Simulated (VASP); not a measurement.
# C (P6_3/mmc) in VASP: relaxation of cell and atoms with PBE

Aim: the relaxation of cell and atoms of C with PBE.

Program: VASP 6.6.1. These are calculated values, not measurements. Logs are shortened: lines on timing, memory, paths and dates and some standing lists are left out, and cuts for length are marked.

### 1 The cell of the first run

It takes space group P6_3/mmc (No. 194, hexagonal). The conventional cell has a = 2.120 Å, b = 2.120 Å, c = 3.462 Å, α = 90.00°, β = 90.00°, γ = 120.00°. Within 2.8 Å of C (site symmetry -6m2) lie 12 C at 2.12 Å.

### 2 Relaxation of cell and atoms, PBE

INCAR reads:

```
SYSTEM = C
ALGO = Normal ; EDIFF = 1E-7
EDIFFG = -0.02 ; ENCUT = 600
GGA = PE ; GGA_COMPAT = .FALSE.
IBRION = 2 ; ISIF = 3
ISMEAR = -1 ; LASPH = .TRUE.
LCHARG = .FALSE. ; LREAL = .FALSE.
LWAVE = .FALSE. ; NELM = 120
NELMIN = 4 ; NSW = 60
PREC = Accurate ; SIGMA = 0.1
```

KPOINTS reads:

```
k-points
0
G
  13 13 7
  0 0 0
```

POSCAR reads:

```
C
1.0
    2.1200000000      0.0000000000      0.0000000000
   -1.0600000000      1.8359738560      0.0000000000
    0.0000000000      0.0000000000      3.4619600000
C
2
Direct
    0.3333333333      0.6666666667      0.2500000000
    0.6666666667      0.3333333333      0.7500000000
```

Potentials or basis: VASP PAW PBE potentials, release 64 (C).

On the command line:

```
cat potpaw_PBE.64/C/POTCAR > POTCAR
mpirun -np 1 vasp_std > vasp.out
```

OUTCAR:

```text
SYSTEM = C
   EDIFF = 1E-7
   EDIFFG = -0.02
   ENCUT = 600
   GGA = PE
   IBRION = 2
   ISIF = 3
   ISMEAR = -1
   LASPH = .TRUE.
   LREAL = .FALSE.
   NELM = 120
   NELMIN = 4
   NSW = 60
   PREC = Accurate

 ion  position               nearest neighbor table
   1  0.333  0.667  0.250-
   2  0.667  0.333  0.750-

  LATTYP: Found a hexagonal cell.
 ALAT       =     2.1200000000
 C/A-ratio  =     1.6330000000

  Lattice vectors:

 A1 = (   2.1200000000,   0.0000000000,   0.0000000000)
 A2 = (  -1.0600000000,   1.8359738560,   0.0000000000)
 A3 = (   0.0000000000,   0.0000000000,   3.4619600000)

Analysis of symmetry for initial positions (statically):
=====================================================================
 Subroutine PRICEL returns:
 Original cell was already a primitive cell.

 Routine SETGRP: Setting up the symmetry group for a
 hexagonal supercell.

 Subroutine GETGRP returns: Found 24 space group operations
 (whereof 12 operations were pure point group operations)
 out of a pool of 24 trial point group operations.

The static configuration has the point symmetry D_3d.
 The point group associated with its full space group is D_6h.

Analysis of symmetry for dynamics (positions and initial velocities):
=====================================================================
 Subroutine PRICEL returns:
 Original cell was already a primitive cell.

 Routine SETGRP: Setting up the symmetry group for a
 hexagonal supercell.

 Subroutine GETGRP returns: Found 24 space group operations
 (whereof 12 operations were pure point group operations)
 out of a pool of 24 trial point group operations.

The dynamic configuration has the point symmetry D_3d.
 The point group associated with its full space group is D_6h.

 Subroutine INISYM returns: Found 24 space group operations
 (whereof 12 operations are pure point group operations),
 and found     1 'primitive' translations

----------------------------------------------------------------------------------------

                                     Primitive cell

  volume of cell :      13.4749

  direct lattice vectors                    reciprocal lattice vectors
     2.120000000  0.000000000  0.000000000     0.471698113  0.272335033  0.000000000
    -1.060000000  1.835973856  0.000000000     0.000000000  0.544670065  0.000000000
     0.000000000  0.000000000  3.461960000     0.000000000  0.000000000  0.288853713

  length of vectors
     2.120000000  2.120000000  3.461960000     0.544670065  0.544670065  0.288853713

  position of ions in fractional coordinates (direct lattice)
     0.333333333  0.666666667  0.250000000
     0.666666667  0.333333333  0.750000000

  ion indices of the primitive-cell ions
   primitive index   ion index
                 1           1
                 2           2

----------------------------------------------------------------------------------------

 KPOINTS: k-points

Automatic generation of k-mesh.
 Grid dimensions read from file:
 generate k-points for:   13   13    7

 Generating k-lattice:

  Cartesian coordinates                     Fractional coordinates (reciprocal lattice)
     0.036284470  0.020948849  0.000000000     0.076923077 -0.000000000  0.000000000
     0.000000000  0.041897697  0.000000000     0.000000000  0.076923077  0.000000000
     0.000000000  0.000000000  0.041264816     0.000000000  0.000000000  0.142857143

  Length of vectors
     0.041897697  0.041897697  0.041264816

  Shift w.r.t. Gamma in fractional coordinates (k-lattice)
     0.000000000  0.000000000  0.000000000

 Subroutine IBZKPT returns following result:
 ===========================================

 Found     84 irreducible k-points:

 Following reciprocal coordinates:
            Coordinates               Weight
  0.000000  0.000000  0.000000      1.000000
  0.076923  0.000000  0.000000      6.000000
  0.153846  0.000000  0.000000      6.000000
  0.230769  0.000000  0.000000      6.000000
  0.307692  0.000000  0.000000      6.000000
  0.384615  0.000000  0.000000      6.000000
[... 16 lines left out ...]
  0.076923  0.000000  0.142857     12.000000
  0.153846  0.000000  0.142857     12.000000
 [... further k-points ...]
   k-points           NKPTS =     84   k-points in BZ     NKDIM =     84   number of bands    NBANDS=      8
   number of dos      NEDOS =    301   number of ions     NIONS =      2
   total plane-waves  NPLWV =   9072
   dimension x,y,z NGX =    18 NGY =   18 NGZ =   28
   dimension x,y,z NGXF=    36 NGYF=   36 NGZF=   56
   ions per type =               2
   NGX,Y,Z   is equivalent  to a cutoff of  14.12, 14.12, 13.45 a.u.
   NGXF,Y,Z  is equivalent  to a cutoff of  28.23, 28.23, 26.89 a.u.
 SYSTEM =  C
   PREC   = accura    normal or accurate (medium, high low for compatibility)
   ISTART =      0    job   : 0-new  1-cont  2-samecut
   ICHARG =      2    charge: 1-file 2-atom 10-const
   ISPIN  =      1    spin polarized calculation?
   LNONCOLLINEAR =      F non collinear calculations
   LSORBIT =      F    spin-orbit coupling
   LASPH  =      T    aspherical Exc in radial PAW
   ENCUT  =  600.0 eV  44.10 Ry    6.64 a.u.   4.23  4.23  6.91*2*pi/ulx,y,z
   NELM   =    120;   NELMIN=  4; NELMDL= -5     # of ELM steps
   EDIFF  = 0.1E-06   stopping-criterion for ELM
   LREAL  =      F    real-space projection
   EDIFFG = -.2E-01   stopping-criterion for IOM
   NSW    =     60    number of steps for IOM
   IBRION =      2    ionic relax: 0-MD 1-quasi-New 2-CG
   NFREE  =      1    steps in history (QN), initial steepest desc. (CG)
   ISIF   =      3    stress and relaxation
   ISYM   =      2    0-nonsym 1-usesym 2-fastsym
   POTIM  = 0.5000    time-step for ionic-motion
   TEBEG  =    0.0;   TEEND  =   0.0 temperature during run
   PSTRESS=    0.0 pullay stress
   NELECT =       8.0000    total number of electrons
   NUPDOWN=      -1.0000    fix difference up-down
   EMIN   =  10.00;   EMAX   =-10.00  energy-range for DOS
   EFERMI =   0.00;   METHOD = LEGACY
   ISMEAR =    -1;   SIGMA  =   0.10  broadening in eV -4-tet -1-fermi 0-gaus
   EFERMI_NEDOS =   21; number of points for ismear=-14 and -15
   IALGO  =     38    algorithm
   IMIX   =      4    mixing-type and parameters
     AMIX     =   0.40;   BMIX     =  1.00
     AMIX_MAG =   1.60;   BMIX_MAG =  1.00
  volume/ion in A,a.u.               =       6.74        45.47
  Fermi-wavevector in a.u.,A,eV,Ry     =   1.375931  2.600133 25.758365  1.893186
  Thomas-Fermi vector in A             =   2.501222
   LORBIT       =      0    0 simple, 1 ext, 2 COOP (PROOUT), +10 PAW based schemes
   GGA     = PE    functional components
   LHFCALC =     F    Hartree Fock is set to
   AEXX    =    0.0000 exact exchange contribution
   IVDW    =     0    specifies the selected vdW correction
   LEPSILON=     F    determine dielectric tensor
   LRPA    =     F    only Hartree local field effects (RPA)
 conjugate gradient relaxation of ions
 non-spin polarized calculation
  energy-cutoff  :      600.00
  volume of cell :       13.47
 maximum number of plane-waves:       466
 NGX is ok and might be reduce to    18

--------------------------------------- Ionic step        1  -------------------------------------------

 number of electron       8.0000000 magnetization

 Free energy of the ion-electron system (eV)
  ---------------------------------------------------
  ext. energy  EPLUGINS =         0.00000000
  ---------------------------------------------------
  free energy    TOTEN  =        -9.46244807 eV

  energy without entropy =       -9.43944372  energy(sigma->0) =       -9.45094590

------------------------ aborting loop because EDIFF is reached ----------------------------------------

  FORCE on cell =-STRESS in cart. coord.  units (eV):
  Direction    XX          YY          ZZ          XY          YZ          ZX
  --------------------------------------------------------------------------------------
  -------------------------------------------------------------------------------------
  Total        0.3230298      0.3230298      0.3627494      0.0000000     -0.0000000      0.0000000
  in kB       38.4086224     38.4086224     43.1313388      0.0000000     -0.0000000      0.0000000
  external PRESSURE =      39.9828612 kB  Pullay stress =       0.0000000 kB
[... 89 lines left out ...]
  FREE ENERGIE OF THE ION-ELECTRON SYSTEM (eV)
  ---------------------------------------------------
  free  energy   TOTEN  =        -9.4668754463 eV

  energy  without entropy=       -9.4426173645  energy(sigma->0) =       -9.45474641

 E-fermi :  10.6305     XC(G=0): -12.6740

 val. band max:       10.6061585647   @ k =   0.3846   0.0769   0.0000
 cond. band min:      10.6338828254   @ k =   0.3846   0.0769   0.1429
 fundamental gap:      0.0277242607
 Fermi energy:        10.6305365301

 k-point     1 :       0.0000    0.0000    0.0000
  band No.  band energies     occupation
      1     -15.1905      2.00000
      2     -14.5228      2.00000
      3      -2.7555      2.00000
      4       0.8426      2.00000
      5      13.2984      0.00000
      6      24.2438      0.00000
      7      32.2376      0.00000
      8      32.2376      0.00000
[... 243 lines left out ...]
 k-point    24 :       0.1538    0.0000    0.1429
  band No.  band energies     occupation
      1     -13.7661      2.00000
      2     -13.2091      2.00000
      3      -0.8222      2.00000
      4       2.3855      2.00000
      5      15.1814      0.00000
      6      24.2069      0.00000
      7      26.9494      0.00000
      8      27.7471      0.00000

 [... further k-points ...]

[... ionic steps 4 to 24 ...]

--------------------------------------- Ionic step       25  -------------------------------------------

 number of electron       8.0000004 magnetization

------------------------ aborting loop because EDIFF is reached ----------------------------------------
[... 67 lines left out ...]
--------------------------------------- Ionic step       27  -------------------------------------------

 number of electron       8.0000004 magnetization

 Free energy of the ion-electron system (eV)
  ---------------------------------------------------
  ext. energy  EPLUGINS =         0.00000000
  ---------------------------------------------------
  free energy    TOTEN  =       -10.24376566 eV

  energy without entropy =      -10.22759199  energy(sigma->0) =      -10.23567883

 E-fermi :   8.4356     XC(G=0): -12.4758

 val. band max:        8.3691607443   @ k =   0.3077   0.1538   0.2857
 cond. band min:       8.7106720587   @ k =   0.3846   0.0769   0.2857
 fundamental gap:      0.3415113143
 Fermi energy:         8.4355911338

 k-point     1 :       0.0000    0.0000    0.0000
  band No.  band energies     occupation
      1     -13.4547      2.00000
      2     -12.1194      2.00000
      3      -2.3870      2.00000
      4       3.2361      2.00000
      5      14.8945      0.00000
      6      24.4981      0.00000
      7      24.4981      0.00000
      8      24.5586      0.00000
[... 243 lines left out ...]
 k-point    24 :       0.1538    0.0000    0.1429
  band No.  band energies     occupation
      1     -12.1737      2.00000
      2     -11.0310      2.00000
      3      -0.7113      2.00000
      4       4.1913      2.00000
      5      16.2242      0.00000
      6      20.4321      0.00000
      7      21.6186      0.00000
      8      22.6246      0.00000

 [... further k-points ...]

------------------------ aborting loop because EDIFF is reached ----------------------------------------

  FORCE on cell =-STRESS in cart. coord.  units (eV):
  Direction    XX          YY          ZZ          XY          YZ          ZX
  --------------------------------------------------------------------------------------
  -------------------------------------------------------------------------------------
  Total       -0.0076960     -0.0076960     -0.0061343      0.0000000      0.0000000      0.0000000
  in kB       -0.8994800     -0.8994800     -0.7169597      0.0000000      0.0000000      0.0000000
  external PRESSURE =      -0.8386399 kB  Pullay stress =       0.0000000 kB
[... 17 lines left out ...]
  FREE ENERGIE OF THE ION-ELECTRON SYSTEM (eV)
  ---------------------------------------------------
  free  energy   TOTEN  =       -10.2437656607 eV

  energy  without entropy=      -10.2275919922  energy(sigma->0) =      -10.23567883

 reached required accuracy - stopping structural energy minimisation
```

It took 1.9 min on 1 thread of Intel Xeon 8259CL, shared host; peak memory 0.12 GiB.

Results:

| Item | Value |
| --- | --- |
| Free energy | -10.2438 eV |
| Relaxed volume | 6.85 Å³/atom |
| Relaxed cell | a = 1.722 Å, b = 1.722 Å, c = 5.339 Å, α = 90.00°, β = 90.00°, γ = 120.00° |
| Space group after relaxing (to 0.1 Å) | P6_3/mmc (No. 194) |
| Energy gained by relaxing | 390.7 meV/atom |
| Ionic steps | 27 |
| Pressure after relaxing | -0.1 GPa |
| Band gap on the k mesh | zero (bands 4 and 5 overlap by 2.30 eV) |

The path:
| step | energy change (eV) | largest force (eV/Å) | pressure (GPa) | volume (Å³) |
| --- | --- | --- | --- | --- |
| 1 | 0.0000 | 0.0000 | 4.00 | 13.47 |
| 2 | -0.0044 | 0.0000 | 0.28 | 13.81 |
| 3 | -0.0044 | 0.0000 | -0.03 | 13.83 |
| 4 | -0.0046 | 0.0000 | -0.05 | 13.84 |
| 5 | -0.0057 | 0.0000 | -0.07 | 13.85 |
| 6 | -0.0097 | 0.0000 | 0.00 | 13.87 |
| 7 | -0.0248 | 0.0000 | 0.20 | 13.91 |
| 8 | -0.0826 | 0.0000 | -0.29 | 13.95 |
| 9 | -0.1843 | 0.0000 | -1.04 | 13.97 |
| 10 | -0.4167 | 0.0000 | 2.19 | 13.68 |
| 11 | 0.3193 | 0.0000 | 84.44 | 12.08 |
| 12 | -0.6343 | 0.0000 | 6.18 | 13.45 |
| 13 | -0.7095 | 0.0000 | 20.72 | 12.85 |
| 14 | -0.7537 | 0.0000 | 6.12 | 13.12 |
| 15 | -0.7596 | 0.0000 | 10.96 | 13.02 |
| 16 | -0.7520 | 0.0000 | 13.78 | 12.97 |
| 17 | -0.7606 | 0.0000 | 11.37 | 13.07 |
| 18 | -0.7762 | 0.0000 | 4.72 | 13.36 |
| 19 | -0.7736 | 0.0000 | -1.82 | 13.96 |
| 20 | -0.7779 | 0.0000 | -0.75 | 13.71 |
| 21 | -0.7788 | 0.0000 | 1.49 | 13.53 |
| 22 | -0.7789 | 0.0000 | 0.88 | 13.57 |
| 23 | -0.7789 | 0.0000 | 1.07 | 13.56 |
| 24 | -0.7796 | 0.0000 | 0.87 | 13.58 |
| 25 | -0.7810 | 0.0000 | 0.31 | 13.66 |
| 26 | -0.7804 | 0.0000 | -0.64 | 13.80 |
| 27 | -0.7813 | 0.0000 | -0.08 | 13.71 |

Final structure:
```yaml
crystal:
  lattice:
    - [1.72179, 0.00000, 0.00000]
    - [-0.86090, 1.49112, 0.00000]
    - [0.00000, 0.00000, 5.33937]
  atoms:
    - { symbol: C, position: [0.33333, 0.66667, 0.25000] }
    - { symbol: C, position: [0.66667, 0.33333, 0.75000] }
```

Levels at points of the mesh, in eV from the Fermi level:
```csv
k point,band 2,band 3,band 4,band 5,band 6,band 7
"(0.00, 0.00, 0.00)",-20.55,-10.82,-5.20,6.46,16.06,16.06
```

Caveat: a cell axis changed by over 15 % at a fixed basis, so the end point is rough.

The gap in the log of VASP goes by the Fermi energy; the results here count the filled bands.